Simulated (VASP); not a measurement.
# Au (Im-3m) in VASP: single point with r2SCAN

Aim: the single point of Au with r2SCAN.

Program: VASP 6.6.1. These are calculated values, not measurements. Logs are shortened: lines on timing, memory, paths and dates and some standing lists are left out, and cuts for length are marked.

## 1. The cell of the first run

It takes space group Im-3m (No. 229, cubic). Conventional cell: a = 3.242 Å, b = 3.242 Å, c = 3.242 Å, α = 90.00°, β = 90.00°, γ = 90.00°. Au (site symmetry m-3m) has 14 Au at 2.81 to 3.24 Å within 3.7 Å.

This isn't the form of Au at room conditions, which is fcc.

## 2. Single point, r2SCAN

POSCAR

```
Au
1.0
   -1.6210845928      1.6210845928      1.6210845928
    1.6210845928     -1.6210845928      1.6210845928
    1.6210845928      1.6210845928     -1.6210845928
Au
1
Direct
    0.0000000000      0.0000000000      0.0000000000
```

INCAR.step1

```
SYSTEM = Au
PREC = Accurate ; ENCUT = 550
ISMEAR = 0 ; SIGMA = 0.1
LREAL = .FALSE. ; LASPH = .TRUE.
NELM = 120 ; NBANDS = 12
GGA = PE ; ALGO = Normal
EDIFF = 1E-5 ; LWAVE = .TRUE.
LCHARG = .FALSE. ; GGA_COMPAT = .FALSE.
```

INCAR.step2

```
SYSTEM = Au
PREC = Accurate ; ENCUT = 550
EDIFF = 1E-6 ; ISMEAR = 0
SIGMA = 0.1 ; LREAL = .FALSE.
LASPH = .TRUE. ; NELM = 120
ALGO = Normal ; ISIF = 2
LWAVE = .FALSE. ; LCHARG = .FALSE.
METAGGA = R2SCAN ; LMIXTAU = .TRUE.
NBANDS = 12 ; ISTART = 1
GGA_COMPAT = .FALSE.
```

KPOINTS

```
Automatic mesh
0
G
  18 18 18
  0 0 0
```

Potentials or basis: VASP PAW PBE potentials, release 64 (Au).

The run is started by

```bash
$ cat potpaw_PBE.64/Au/POTCAR > POTCAR
$ cp INCAR.step1 INCAR
$ mpirun -np 1 vasp_std > vasp.out
$ cp INCAR.step2 INCAR
$ mpirun -np 1 vasp_std > vasp.out
```

OUTCAR:

```text
SYSTEM = Au
   PREC = Accurate
   ENCUT = 550
   EDIFF = 1E-6
   ISMEAR = 0
   LREAL = .FALSE.
   LASPH = .TRUE.
   NELM = 120
   ISIF = 2
   METAGGA = R2SCAN
   ISTART = 1

 ion  position               nearest neighbor table
   1  0.000  0.000  0.000-

  LATTYP: Found a body centered cubic cell.
 ALAT       =     3.2421691856

  Lattice vectors:

 A1 = (  -1.6210845928,   1.6210845928,   1.6210845928)
 A2 = (   1.6210845928,  -1.6210845928,   1.6210845928)
 A3 = (   1.6210845928,   1.6210845928,  -1.6210845928)

Analysis of symmetry for initial positions (statically):
=====================================================================
 Subroutine PRICEL returns:
 Original cell was already a primitive cell.

 Routine SETGRP: Setting up the symmetry group for a
 body centered cubic supercell.

 Subroutine GETGRP returns: Found 48 space group operations
 (whereof 48 operations were pure point group operations)
 out of a pool of 48 trial point group operations.

The static configuration has the point symmetry O_h .

Analysis of symmetry for dynamics (positions and initial velocities):
=====================================================================
 Subroutine PRICEL returns:
 Original cell was already a primitive cell.

 Routine SETGRP: Setting up the symmetry group for a
 body centered cubic supercell.

 Subroutine GETGRP returns: Found 48 space group operations
 (whereof 48 operations were pure point group operations)
 out of a pool of 48 trial point group operations.

The dynamic configuration has the point symmetry O_h .

 Subroutine INISYM returns: Found 48 space group operations
 (whereof 48 operations are pure point group operations),
 and found     1 'primitive' translations

----------------------------------------------------------------------------------------

                                     Primitive cell

  volume of cell :      17.0403

  direct lattice vectors                    reciprocal lattice vectors
    -1.621084593  1.621084593  1.621084593     0.000000000  0.308435477  0.308435477
     1.621084593 -1.621084593  1.621084593     0.308435477  0.000000000  0.308435477
     1.621084593  1.621084593 -1.621084593     0.308435477  0.308435477  0.000000000

  length of vectors
     2.807800878  2.807800878  2.807800878     0.436193635  0.436193635  0.436193635

  position of ions in fractional coordinates (direct lattice)
     0.000000000  0.000000000  0.000000000

  ion indices of the primitive-cell ions
   primitive index   ion index
[... 81 lines left out ...]
   POTIM  = 0.5000    time-step for ionic-motion
   TEBEG  =    0.0;   TEEND  =   0.0 temperature during run
   PSTRESS=    0.0 pullay stress
   NELECT =      11.0000    total number of electrons
   NUPDOWN=      -1.0000    fix difference up-down
   EMIN   =  10.00;   EMAX   =-10.00  energy-range for DOS
   EFERMI =   0.00;   METHOD = LEGACY
   ISMEAR =     0;   SIGMA  =   0.10  broadening in eV -4-tet -1-fermi 0-gaus
   EFERMI_NEDOS =   21; number of points for ismear=-14 and -15
   IALGO  =     38    algorithm
   IMIX   =      4    mixing-type and parameters
     AMIX     =   0.40;   BMIX     =  1.00
     AMIX_MAG =   1.60;   BMIX_MAG =  1.00
  volume/ion in A,a.u.               =      17.04       114.99
  Fermi-wavevector in a.u.,A,eV,Ry     =   1.414860  2.673697 27.236524  2.001828
  Thomas-Fermi vector in A             =   2.536358
   LORBIT       =      0    0 simple, 1 ext, 2 COOP (PROOUT), +10 PAW based schemes
   METAGGA = R2SCAN    functional components
   LHFCALC =     F    Hartree Fock is set to
   AEXX    =    0.0000 exact exchange contribution
   IVDW    =     0    specifies the selected vdW correction
   LEPSILON=     F    determine dielectric tensor
   LRPA    =     F    only Hartree local field effects (RPA)
 non-spin polarized calculation
 Gauss-broadening in eV      SIGMA  =   0.10
  energy-cutoff  :      550.00
  volume of cell :       17.04
 maximum number of plane-waves:       531
 NGX is ok and might be reduce to    24

 number of electron      11.0000001 magnetization

 Free energy of the ion-electron system (eV)
  ---------------------------------------------------
  ext. energy  EPLUGINS =         0.00000000
  ---------------------------------------------------
  free energy    TOTEN  =       -50.56553009 eV

  energy without entropy =      -50.56502417  energy(sigma->0) =      -50.56527713

 E-fermi :   9.4138     XC(G=0): -13.6285

 val. band max:        9.3664019753   @ k =   0.3889   0.0556   0.0556
 cond. band min:       9.4930069128   @ k =  -0.3333   0.3333   0.3333
 fundamental gap:      0.1266049375
 Fermi energy:         9.4137792124

 k-point     1 :       0.0000    0.0000    0.0000
  band No.  band energies     occupation
      1      -0.7501      2.00000
      2       4.1780      2.00000
      3       4.1780      2.00000
      4       4.1780      2.00000
      5       6.1618      2.00000
      6       6.1618      2.00000
      7      26.7626      0.00000
      8      26.7626      0.00000
      9      26.7626      0.00000
     10      34.6383      0.00000
     11      34.6383      0.00000
     12      34.6383      0.00000
[... 331 lines left out ...]
 k-point    24 :       0.3889    0.1111    0.0000
  band No.  band energies     occupation
      1       2.0809      2.00000
      2       3.1827      2.00000
      3       5.7355      2.00000
      4       6.0318      2.00000
      5       6.8737      2.00000
      6       9.5505      0.05323
      7      14.0551      0.00000
      8      21.7735      0.00000
      9      23.5745      0.00000
     10      31.6402      0.00000
     11      33.3445      0.00000
     12      33.7860      0.00000

 [... further k-points ...]

------------------------ aborting loop because EDIFF is reached ----------------------------------------

  FORCE on cell =-STRESS in cart. coord.  units (eV):
  Direction    XX          YY          ZZ          XY          YZ          ZX
  --------------------------------------------------------------------------------------
  -------------------------------------------------------------------------------------
  Total        0.5806415      0.5806415      0.5806415      0.0000000      0.0000000      0.0000000
  in kB       54.5935885     54.5935885     54.5935885      0.0000000      0.0000000      0.0000000
  external PRESSURE =      54.5935885 kB  Pullay stress =       0.0000000 kB

 VOLUME and BASIS-vectors are now :
 -----------------------------------------------------------------------------
  energy-cutoff  :      550.00
  volume of cell :       17.04
      direct lattice vectors                 reciprocal lattice vectors
    -1.621084593  1.621084593  1.621084593     0.000000000  0.308435477  0.308435477
     1.621084593 -1.621084593  1.621084593     0.308435477  0.000000000  0.308435477
     1.621084593  1.621084593 -1.621084593     0.308435477  0.308435477  0.000000000

 POSITION                                       TOTAL-FORCE (eV/Angst)
 -----------------------------------------------------------------------------------
      0.00000      0.00000      0.00000        -0.000000     -0.000000      0.000000
 -----------------------------------------------------------------------------------
    total drift:                               -0.000000      0.000000      0.000000

  FREE ENERGIE OF THE ION-ELECTRON SYSTEM (eV)
  ---------------------------------------------------
  free  energy   TOTEN  =       -50.5655300896 eV

  energy  without entropy=      -50.5650241677  energy(sigma->0) =      -50.56527713
```

OUTCAR.step1:

```text
SYSTEM = Au
   PREC = Accurate
   ENCUT = 550
   ISMEAR = 0
   LREAL = .FALSE.
   LASPH = .TRUE.
   NELM = 120
[... 577 lines left out ...]
 -----------------------------------------------------------------------------------
      0.00000      0.00000      0.00000        -0.000000      0.000000     -0.000000
 -----------------------------------------------------------------------------------
    total drift:                                0.000000      0.000000     -0.000000

  FREE ENERGIE OF THE ION-ELECTRON SYSTEM (eV)
  ---------------------------------------------------
  free  energy   TOTEN  =        -3.1772994251 eV

  energy  without entropy=       -3.1768587067  energy(sigma->0) =       -3.17707907
```

OSZICAR.step1:

```text
N       E                     dE             d eps       ncg     rms          rms(c)
DAV:   1     0.529210332491E+02    0.52921E+02   -0.57587E+03  4768   0.855E+02
DAV:   2    -0.267169486735E+01   -0.55593E+02   -0.52310E+02  5484   0.194E+02
DAV:   3    -0.345382784272E+01   -0.78213E+00   -0.78127E+00  5564   0.223E+01
DAV:   4    -0.345641908636E+01   -0.25912E-02   -0.25911E-02  5304   0.147E+00
DAV:   5    -0.345643778896E+01   -0.18703E-04   -0.18702E-04  5536   0.120E-01    0.909E+00
DAV:   6    -0.319958489568E+01    0.25685E+00   -0.69233E-01  5088   0.667E+00    0.579E+00
DAV:   7    -0.317962241174E+01    0.19962E-01   -0.67700E-02  5484   0.210E+00    0.277E+00
DAV:   8    -0.317730799163E+01    0.23144E-02   -0.15876E-03  5160   0.343E-01    0.256E-01
DAV:   9    -0.317729363826E+01    0.14353E-04   -0.83990E-06  5200   0.255E-02    0.151E-02
DAV:  10    -0.317729942505E+01   -0.57868E-05   -0.27246E-06  2896   0.162E-02
   1 F= -.31772994E+01 E0= -.31770791E+01  d E =-.440718E-03
```

It took 1.8 min on 1 thread of Intel Xeon 8481C, shared host; peak memory 0.18 GiB.

Results:

```
Free energy            : -50.5655 eV
Pressure               : 5.5 GPa
Band gap on the k mesh : zero (an odd number of electrons rules out a gap without spin polarisation)
```

Levels at points of the mesh, in eV from the Fermi level:
| k point | band 2 | band 3 | band 4 | band 5 | band 6 | band 7 | band 8 | band 9 | band 10 | band 11 |
| --- | --- | --- | --- | --- | --- | --- | --- | --- | --- | --- |
| (0.00, 0.00, 0.00) | -5.24 | -5.24 | -5.24 | -3.25 | -3.25 | 17.35 | 17.35 | 17.35 | 25.22 | 25.22 |
| (0.50, 0.00, 0.00) | -6.35 | -3.40 | -3.06 | -1.63 | -0.55 | 3.62 | 13.03 | 14.46 | 22.74 | 23.08 |
| (0.50, 0.50, 0.50) | -7.22 | -2.03 | -2.03 | -2.03 | 6.58 | 6.58 | 6.58 | 10.09 | 16.67 | 16.67 |

Caveat: the cell stands under pressure; the PAW data sets were made with another functional, which shifts forces and pressure a little; spin-orbit coupling is left out, which moves the levels of the heavy elements.

The gap in the log of VASP goes by the Fermi energy; the results here count the filled bands.